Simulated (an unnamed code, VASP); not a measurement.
**HgTe: VASP beside the unnamed code**

INCAR

```
PREC     = Accurate       # precision mode
ENCUT    = 520            # plane-wave cutoff, eV
EDIFF    = 1E-6           # SCF threshold, eV
ISMEAR   = 0              # smearing method
SIGMA    = 0.15           # smearing width, eV
LREAL    = F              # projectors in reciprocal space
LASPH    = T              # aspherical terms in the spheres
NELM     = 60             # most SCF steps
ALGO     = Normal         # electronic algorithm
ISIF     = 2              # what is computed and relaxed
LWAVE    = F              # write WAVECAR
LCHARG   = F              # write CHGCAR
GGA      = PE             # functional
NBANDS   = 26             # bands
```

The input KPOINTS:

```
regular mesh
0
Gamma
  10 10 8
```

File POSCAR:

```
HgTe
1.0
    2.9664296394     -3.4783879297      0.0778687780
    2.9664296394      3.4783879297      0.0778687780
    0.1543021420      0.0000000000      5.8781768394
Hg Te
2 2
Direct
    0.3319444959      0.6680555041      0.7500000000
    0.6680555041      0.3319444959      0.2500000000
    0.7707545029      0.2292454971      0.7500000000
    0.2292454971      0.7707545029      0.2500000000
```

Input for the unnamed code:

```yaml
crystal:
  lattice:
    - [2.9664296394, -3.4783879297, 0.077868778]
    - [2.9664296394, 3.4783879297, 0.077868778]
    - [0.154302142, 0.0, 5.8781768394]
  atoms:
    - { symbol: Hg, position: [0.3319444959, 0.6680555041, 0.75] }
    - { symbol: Hg, position: [0.6680555041, 0.3319444959, 0.25] }
    - { symbol: Te, position: [0.7707545029, 0.2292454971, 0.75] }
    - { symbol: Te, position: [0.2292454971, 0.7707545029, 0.25] }
basis:
  ecutwfc: 420
kpoints:
  mp_grid: { grid: [10, 10, 8] }
hamiltonian:
  xc: pbe
scf:
  occupations: { method: gaussian, width: 0.15 }
output:
  forces: true
  stress: true
  eigenvalues: true
  write_density: true
  write_potential: true
  elf: true
  volumetric_format: npy
```

Change from the starting cell: strain +0.0525 x Voigt [0, 0, 0, 0, 1, 0], atoms carried along.

Alike in both runs: task single point; functional PBE; k mesh 10 × 10 × 8; occupations gaussian, width 0.15 eV; no spin polarisation.

|  | VASP | unnamed code |
| --- | --- | --- |
| version | VASP 6.6.1 | unnamed code |
| potentials or method | VASP PAW PBE potentials, release 64 (Hg, Te), cutoff 520 eV | scalar-relativistic, plane waves, PAW |
| valence electrons in the cell | 36 | 72 |

VASP gave:

| Quantity | Value |
| --- | --- |
| gap on the k mesh at the Fermi level (eV) | none |
| pressure (GPa) | 0.1 |
| traceless stress, the component that is largest in VASP (GPa) | -0.74 |

Question: What did the unnamed code give for the same quantities?

Answer: gap on the k mesh at the Fermi level (eV): none; pressure (GPa): 0.0; traceless stress, the component that is largest in VASP (GPa): -0.74.

A gap of «none» marks a metal or a gap that the smearing closes. VASP's potentials hold 36 valence electrons a cell and the unnamed code's 72, so a difference there can come from the potentials and not from the codes.

Neither program's run includes spin-orbit coupling.

Cost of the runs:

|  | VASP | unnamed code |
| --- | --- | --- |
| wall time | not given | 27 s |
| run on | 1 core | 1 thread |
| processor | Intel Xeon 6975P-C | AMD EPYC 9R45 (Zen 5) |
| launch command | `mpirun -np 1 vasp_std > vasp.out` | `dft run input.yaml --threads 1 --pin off --max-ram 2560MiB --backend cpu --events-out ev --progress --plain --runs-dir out` |

Each run was timed once on a host shared with other jobs, which can slow it. A time includes anything else that the run computed. The unnamed code was a development build.
